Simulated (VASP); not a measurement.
# Si (a cell with a defect) in VASP: further runs

Runs on Si (a cell with a defect). Level: PBE+D3(BJ). Tasks: single point.

Program: VASP 6.6.1. These are calculated values, not measurements. Logs are shortened: lines on timing, memory, paths and dates and some standing lists are left out, and cuts for length are marked.

## 1. The cell of the first run

The cell holds a defect, 17 atoms: a = 7.679 Å, b = 7.679 Å, c = 7.679 Å, α = 60.00°, β = 60.00°, γ = 60.00°.

## 2. Single point, PBE+D3(BJ)

INCAR reads:

```
SYSTEM = Si
ALGO = Normal
EDIFF = 1E-6
ENCUT = 400
GGA = PE
GGA_COMPAT = .FALSE.
ISIF = 2
ISMEAR = -1
IVDW = 12
LASPH = .TRUE.
LCHARG = .TRUE.
LELF = .TRUE.
LREAL = .FALSE.
LVHAR = .TRUE.
LWAVE = .FALSE.
NBANDS = 48
NELM = 120
PREC = Accurate
SIGMA = 0.05
```

KPOINTS reads:

```
k-points
0
G
  2 2 2
  0 0 0
```

POSCAR reads:

```
Si
1.0
    0.0000000000      5.4300000000      5.4300000000
    5.4300000000      0.0000000000      5.4300000000
    5.4300000000      5.4300000000      0.0000000000
Si
17
Direct
    0.3580939227     -0.2578360958     -0.2969337017
    0.3356813996      0.0106353591      0.0498434622
    0.1366206262     -0.1242081031      0.4538029466
    0.2652117864      0.1245672192      0.4433333333
    0.2432688766      0.3822928177     -0.0394014733
    0.3458011050      0.5046961326      0.1416022099
    0.1193830571      0.4480755064      0.5284254144
    0.3367219153      0.5073112339      0.5955064457
    0.6923848987     -0.0594198895      0.0025690608
    0.7832965009      0.0771823204      0.1267403315
    0.6214917127     -0.0094475138      0.4997421731
    0.8065469613      0.0451657459      0.6268232044
    0.7351012891      0.4387845304     -0.0227624309
    0.8610773481      0.5704143646      0.1041160221
    0.6820165746      0.4236187845      0.4882596685
    0.7344014733      0.6153406998      0.6001841621
    0.1341344383      0.8666390424      0.0070073665
```

Potentials or basis: VASP PAW PBE potentials, release 64 (Si).

Started as:

```sh
$ cat potpaw_PBE.64/Si/POTCAR > POTCAR
$ mpirun -np 1 vasp_std > vasp.out
```

OUTCAR:

```text
SYSTEM = Si
   EDIFF = 1E-6
   ENCUT = 400
   GGA = PE
   ISIF = 2
   ISMEAR = -1
   IVDW = 12
   LASPH = .TRUE.
   LREAL = .FALSE.
   NELM = 120
   PREC = Accurate
 IVDW          = 12

 ion  position               nearest neighbor table
   1  0.358  0.742  0.703-  16 2.37   8 2.43  17 2.43   4 2.57   3 2.67   5 2.75  11 2.81   6 2.90
                            15 2.96
   2  0.336  0.011  0.050-   5 2.37   9 2.38  17 2.51   3 2.58
   3  0.137  0.876  0.454-  12 2.22   8 2.41   4 2.51   2 2.58   1 2.67   7 3.10
   4  0.265  0.125  0.443-   7 2.44   3 2.51   1 2.57  11 2.58   6 2.81
   5  0.243  0.382  0.961-   8 2.30   2 2.37  14 2.46   6 2.56   1 2.75
   6  0.346  0.505  0.142-  17 2.39  13 2.48   7 2.52   5 2.56   4 2.81   1 2.90
   7  0.119  0.448  0.528-   8 2.26   4 2.44  16 2.44   6 2.52   3 3.10
   8  0.337  0.507  0.596-  15 2.18   7 2.26   5 2.30   3 2.41   1 2.43
   9  0.692  0.941  0.003-  10 2.21  14 2.34  12 2.37   2 2.38
  10  0.783  0.077  0.127-   9 2.21  17 2.32  13 2.32  11 2.36
  11  0.621  0.991  0.500-  12 2.35  10 2.36  16 2.37   4 2.58   1 2.81
  12  0.807  0.045  0.627-   3 2.22  11 2.35   9 2.37  15 2.37
  13  0.735  0.439  0.977-  10 2.32  14 2.41   6 2.48  16 2.51
  14  0.861  0.570  0.104-   9 2.34  13 2.41  15 2.46   5 2.46
  15  0.682  0.424  0.488-   8 2.18  16 2.30  12 2.37  14 2.46   1 2.96
  16  0.734  0.615  0.600-  15 2.30   1 2.37  11 2.37   7 2.44  13 2.51
  17  0.134  0.867  0.007-  10 2.32   6 2.39   1 2.43   2 2.51

  LATTYP: Found a face centered cubic cell.
 ALAT       =    10.8600000000

  Lattice vectors:

 A1 = (   0.0000000000,   5.4300000000,   5.4300000000)
 A2 = (   5.4300000000,   0.0000000000,   5.4300000000)
 A3 = (   5.4300000000,   5.4300000000,   0.0000000000)

Analysis of symmetry for initial positions (statically):
=====================================================================
 Subroutine PRICEL returns:
 Original cell was already a primitive cell.

 Routine SETGRP: Setting up the symmetry group for a
 face centered cubic supercell.

 Subroutine GETGRP returns: Found  1 space group operations
 (whereof  1 operations were pure point group operations)
 out of a pool of 48 trial point group operations.

The static configuration has the point symmetry C_1 .

Analysis of symmetry for dynamics (positions and initial velocities):
=====================================================================
 Subroutine PRICEL returns:
 Original cell was already a primitive cell.

 Routine SETGRP: Setting up the symmetry group for a
 face centered cubic supercell.

 Subroutine GETGRP returns: Found  1 space group operations
 (whereof  1 operations were pure point group operations)
 out of a pool of 48 trial point group operations.

The dynamic configuration has the point symmetry C_1 .

 Subroutine INISYM returns: Found  1 space group operations
 (whereof  1 operations are pure point group operations),
 and found     1 'primitive' translations

----------------------------------------------------------------------------------------

                                     Primitive cell

  volume of cell :     320.2060

  direct lattice vectors                    reciprocal lattice vectors
     0.000000000  5.430000000  5.430000000    -0.092081031  0.092081031  0.092081031
     5.430000000  0.000000000  5.430000000     0.092081031 -0.092081031  0.092081031
     5.430000000  5.430000000  0.000000000     0.092081031  0.092081031 -0.092081031

  length of vectors
     7.679179644  7.679179644  7.679179644     0.159489025  0.159489025  0.159489025

  position of ions in fractional coordinates (direct lattice)
     0.358093923  0.742163904  0.703066298
     0.335681400  0.010635359  0.049843462
     0.136620626  0.875791897  0.453802947
     0.265211786  0.124567219  0.443333333
     0.243268877  0.382292818  0.960598527
     0.345801105  0.504696133  0.141602210
[... 9 lines left out ...]
     0.734401473  0.615340700  0.600184162
     0.134134438  0.866639042  0.007007366

  ion indices of the primitive-cell ions
   primitive index   ion index
                 1           1
                 2           2
                 3           3
                 4           4
                 5           5
                 6           6
[... 9 lines left out ...]
                16          16
                17          17

----------------------------------------------------------------------------------------

 KPOINTS: k-points

Automatic generation of k-mesh.
 Grid dimensions read from file:
 generate k-points for:    2    2    2

 Generating k-lattice:

  Cartesian coordinates                     Fractional coordinates (reciprocal lattice)
    -0.046040516  0.046040516  0.046040516     0.500000000  0.000000000  0.000000000
     0.046040516 -0.046040516  0.046040516     0.000000000  0.500000000  0.000000000
     0.046040516  0.046040516 -0.046040516     0.000000000  0.000000000  0.500000000

  Length of vectors
     0.079744512  0.079744512  0.079744512

  Shift w.r.t. Gamma in fractional coordinates (k-lattice)
     0.000000000  0.000000000  0.000000000

 Subroutine IBZKPT returns following result:
 ===========================================

 Found      8 irreducible k-points:

 Following reciprocal coordinates:
            Coordinates               Weight
  0.000000  0.000000  0.000000      1.000000
  0.500000  0.000000  0.000000      1.000000
  0.000000  0.500000  0.000000      1.000000
  0.000000  0.000000  0.500000      1.000000
  0.500000  0.500000  0.500000      1.000000
  0.500000  0.500000  0.000000      1.000000
  0.000000  0.500000  0.500000      1.000000
  0.500000  0.000000  0.500000      1.000000
   k-points           NKPTS =      8   k-points in BZ     NKDIM =      8   number of bands    NBANDS=     48
   number of dos      NEDOS =    301   number of ions     NIONS =     17
   total plane-waves  NPLWV = 125000
   dimension x,y,z NGX =    50 NGY =   50 NGZ =   50
   dimension x,y,z NGXF=   100 NGYF=  100 NGZF=  100
   ions per type =              17
   NGX,Y,Z   is equivalent  to a cutoff of  10.82, 10.82, 10.82 a.u.
   NGXF,Y,Z  is equivalent  to a cutoff of  21.65, 21.65, 21.65 a.u.
 SYSTEM =  Si
   PREC   = accura    normal or accurate (medium, high low for compatibility)
   ISTART =      0    job   : 0-new  1-cont  2-samecut
   ICHARG =      2    charge: 1-file 2-atom 10-const
   ISPIN  =      1    spin polarized calculation?
   LNONCOLLINEAR =      F non collinear calculations
   LSORBIT =      F    spin-orbit coupling
   LASPH  =      T    aspherical Exc in radial PAW
   ENCUT  =  400.0 eV  29.40 Ry    5.42 a.u.  12.52 12.52 12.52*2*pi/ulx,y,z
   NELM   =    120;   NELMIN=  2; NELMDL= -5     # of ELM steps
   EDIFF  = 0.1E-05   stopping-criterion for ELM
   LREAL  =      F    real-space projection
[... 7 lines left out ...]
   TEBEG  =    0.0;   TEEND  =   0.0 temperature during run
   PSTRESS=    0.0 pullay stress
   NELECT =      68.0000    total number of electrons
   NUPDOWN=      -1.0000    fix difference up-down
   EMIN   =  10.00;   EMAX   =-10.00  energy-range for DOS
   EFERMI =   0.00;   METHOD = LEGACY
   ISMEAR =    -1;   SIGMA  =   0.05  broadening in eV -4-tet -1-fermi 0-gaus
   EFERMI_NEDOS =   21; number of points for ismear=-14 and -15
   IALGO  =     38    algorithm
   IMIX   =      4    mixing-type and parameters
     AMIX     =   0.40;   BMIX     =  1.00
     AMIX_MAG =   1.60;   BMIX_MAG =  1.00
  volume/ion in A,a.u.               =      18.84       127.11
  Fermi-wavevector in a.u.,A,eV,Ry     =   0.976715  1.845724 12.979587  0.953973
  Thomas-Fermi vector in A             =   2.107356
   LORBIT       =      0    0 simple, 1 ext, 2 COOP (PROOUT), +10 PAW based schemes
   GGA     = PE    functional components
   LHFCALC =     F    Hartree Fock is set to
   AEXX    =    0.0000 exact exchange contribution
   IVDW    =    12    specifies the selected vdW correction
   LEPSILON=     F    determine dielectric tensor
   LRPA    =     F    only Hartree local field effects (RPA)
 non-spin polarized calculation
  energy-cutoff  :      400.00
  volume of cell :      320.21
 maximum number of plane-waves:      5817
   NGX = 25   NGY = 25   NGZ = 25

 number of electron      67.9999998 magnetization

 Free energy of the ion-electron system (eV)
  ---------------------------------------------------
  ext. energy  EPLUGINS =         0.00000000
  ---------------------------------------------------
  free energy    TOTEN  =       -85.09545532 eV

  energy without entropy =      -85.05053883  energy(sigma->0) =      -85.07299707

 E-fermi :   6.7290     XC(G=0):  -9.7774

 val. band max:        6.7261175108   @ k =   0.5000   0.0000   0.5000
 cond. band min:       6.7648880606   @ k =   0.5000   0.5000   0.0000
 fundamental gap:      0.0387705498
 Fermi energy:         6.7289646041

 k-point     1 :       0.0000    0.0000    0.0000
  band No.  band energies     occupation
      1      -6.1210      2.00000
      2      -4.0364      2.00000
      3      -3.3690      2.00000
      4      -3.3384      2.00000
      5      -3.1414      2.00000
      6      -2.6323      2.00000
[... 38 lines left out ...]
     45       8.5791      0.00000
     46       8.7748      0.00000

 k-point     2 :       0.5000    0.0000    0.0000
  band No.  band energies     occupation
      1      -5.5956      2.00000
      2      -4.9927      2.00000
      3      -3.6615      2.00000
      4      -3.4074      2.00000
      5      -3.2228      2.00000
      6      -2.8204      2.00000
[... 38 lines left out ...]
     45       9.6055      0.00000
     46       9.8349      0.00000

 k-point     3 :       0.0000    0.5000    0.0000
  band No.  band energies     occupation
      1      -5.6099      2.00000
      2      -4.9767      2.00000
      3      -3.5591      2.00000
      4      -3.3347      2.00000
      5      -3.1993      2.00000
      6      -2.9102      2.00000
[... 38 lines left out ...]
     45       9.6579      0.00000
     46       9.8941      0.00000

 k-point     4 :       0.0000    0.0000    0.5000
  band No.  band energies     occupation
      1      -5.6459      2.00000
      2      -4.9541      2.00000
      3      -3.5309      2.00000
      4      -3.3640      2.00000
      5      -3.0757      2.00000
      6      -2.9361      2.00000
[... 38 lines left out ...]
     45       9.6513      0.00000
     46       9.9205      0.00000

 k-point     5 :       0.5000    0.5000    0.5000
  band No.  band energies     occupation
      1      -5.6165      2.00000
      2      -4.9157      2.00000
      3      -3.8507      2.00000
      4      -3.1471      2.00000
      5      -3.0936      2.00000
      6      -2.9585      2.00000
[... 38 lines left out ...]
     45       9.6612      0.00000
     46       9.8648      0.00000

 k-point     6 :       0.5000    0.5000    0.0000
  band No.  band energies     occupation
      1      -5.4427      2.00000
      2      -4.7871      2.00000
      3      -3.9608      2.00000
      4      -3.8018      2.00000
      5      -3.5915      2.00000
      6      -3.5475      2.00000
[... 38 lines left out ...]
     45      10.1269      0.00000
     46      10.3011      0.00000

 k-point     7 :       0.0000    0.5000    0.5000
  band No.  band energies     occupation
      1      -5.4693      2.00000
      2      -4.6308      2.00000
      3      -4.2524      2.00000
      4      -3.8146      2.00000
      5      -3.6017      2.00000
      6      -3.3215      2.00000
[... 38 lines left out ...]
     45      10.0437      0.00000
     46      10.2799      0.00000

 k-point     8 :       0.5000    0.0000    0.5000
  band No.  band energies     occupation
      1      -5.4363      2.00000
      2      -4.6950      2.00000
      3      -4.2127      2.00000
      4      -3.8362      2.00000
      5      -3.7083      2.00000
      6      -3.2465      2.00000
[... 38 lines left out ...]
     45      10.0715      0.00000
     46      10.1931      0.00000
 [bands above 46 left out]

------------------------ aborting loop because EDIFF is reached ----------------------------------------

 Edisp (eV)   -5.64343

 E8    (eV) :    -2.3299

  FORCE on cell =-STRESS in cart. coord.  units (eV):
  Direction    XX          YY          ZZ          XY          YZ          ZX
  --------------------------------------------------------------------------------------
  -------------------------------------------------------------------------------------
  Total      -1.47278    -1.38550    -0.42458    -1.97856     1.35612     0.64567
  in kB      -7.36920    -6.93246    -2.12442    -9.89987     6.78544     3.23066
  external pressure =       -5.48 kB  Pullay stress =        0.00 kB

 VOLUME and BASIS-vectors are now :
 -----------------------------------------------------------------------------
  energy-cutoff  :      400.00
  volume of cell :      320.21
      direct lattice vectors                 reciprocal lattice vectors
     0.000000000  5.430000000  5.430000000    -0.092081031  0.092081031  0.092081031
     5.430000000  0.000000000  5.430000000     0.092081031 -0.092081031  0.092081031
     5.430000000  5.430000000  0.000000000     0.092081031  0.092081031 -0.092081031

 POSITION                                       TOTAL-FORCE (eV/Angst)
 -----------------------------------------------------------------------------------
      7.84760      5.76210      5.97440         1.454645     -0.929283     -0.132822
      0.32840      2.09340      1.88050         0.713422     -0.042289     -1.008721
      7.21970      3.20600      5.49740        -1.537731      0.487225      1.429162
      3.08370      3.84740      2.11650         0.696187      0.571045      0.578634
      7.29190      6.53700      3.39680         1.700079      0.864897     -0.235176
      3.50940      2.64660      4.61820        -0.350690     -0.074968     -0.678782
[... 9 lines left out ...]
      6.60030      7.24680      7.32910         0.376642      1.803623      0.351123
      4.74390      0.76640      5.43420        -0.623797      1.035189      1.221806
 -----------------------------------------------------------------------------------
    total drift:                                0.000070      0.000154      0.000116

  FREE ENERGIE OF THE ION-ELECTRON SYSTEM (eV)
  ---------------------------------------------------
  free  energy   TOTEN  =       -90.7388872550 eV

  energy  without entropy=      -90.6939707655  energy(sigma->0) =      -90.71642901
```

It took 2.2 min on 1 thread of Intel Xeon (Emerald Rapids), shared host; peak memory 0.34 GiB.

What came out:

| Property | Result |
| --- | --- |
| Free energy | -90.7389 eV |
| Pressure | -0.5 GPa |
| Largest force | 2.865 eV/Å |
| Band gap on the k mesh | zero (bands 34 and 35 overlap by 0.31 eV) |
| Dispersion energy per atom | -0.332 eV |

Forces in eV/Å, atoms in the order of the input:
```
Si   1.455 -0.929 -0.133
Si   0.713 -0.042 -1.009
Si  -1.538  0.487  1.429
Si   0.696  0.571  0.579
Si   1.700  0.865 -0.235
Si  -0.351 -0.075 -0.679
Si  -1.262 -0.599 -0.383
Si   0.638 -1.379 -0.877
Si  -1.386 -1.185 -1.105
Si   0.928  0.704  0.711
Si  -0.187 -0.721 -0.328
Si   1.237 -0.675 -0.243
Si   0.560 -1.145 -0.108
Si  -0.800  0.398 -0.858
Si  -2.157  0.887  1.664
Si   0.377  1.804  0.351
Si  -0.624  1.035  1.222
```

Levels at points of the mesh, in eV from the Fermi level:
| k point | band 32 | band 33 | band 34 | band 35 | band 36 | band 37 |
| --- | --- | --- | --- | --- | --- | --- |
| (0.00, 0.00, 0.00) | -0.78 | -0.62 | -0.56 | -0.19 | 0.07 | 0.30 |
| (0.50, 0.00, 0.00) | -0.64 | -0.48 | -0.32 | -0.04 | 0.41 | 0.59 |
| (0.00, 0.50, 0.00) | -0.87 | -0.80 | -0.30 | 0.10 | 0.56 | 0.62 |
| (0.00, 0.00, 0.50) | -1.19 | -0.95 | -0.30 | 0.14 | 0.33 | 0.72 |
| (0.50, 0.50, 0.50) | -1.01 | -0.56 | -0.39 | 0.19 | 0.64 | 0.83 |
| (0.50, 0.50, 0.00) | -1.11 | -0.61 | 0.04 | 0.53 | 0.79 | 1.06 |
| (0.00, 0.50, 0.50) | -1.23 | -0.67 | 0.12 | 0.42 | 0.58 | 1.16 |
| (0.50, 0.00, 0.50) | -0.83 | -0.59 | 0.00 | 0.49 | 0.88 | 1.11 |

Caveat: the k points lie up to 0.50 Å⁻¹ apart; the atoms stand as in a frame of molecular dynamics.

(Continued in part 2 of 3.)

The gap in the log of VASP goes by the Fermi energy; the results here count the filled bands.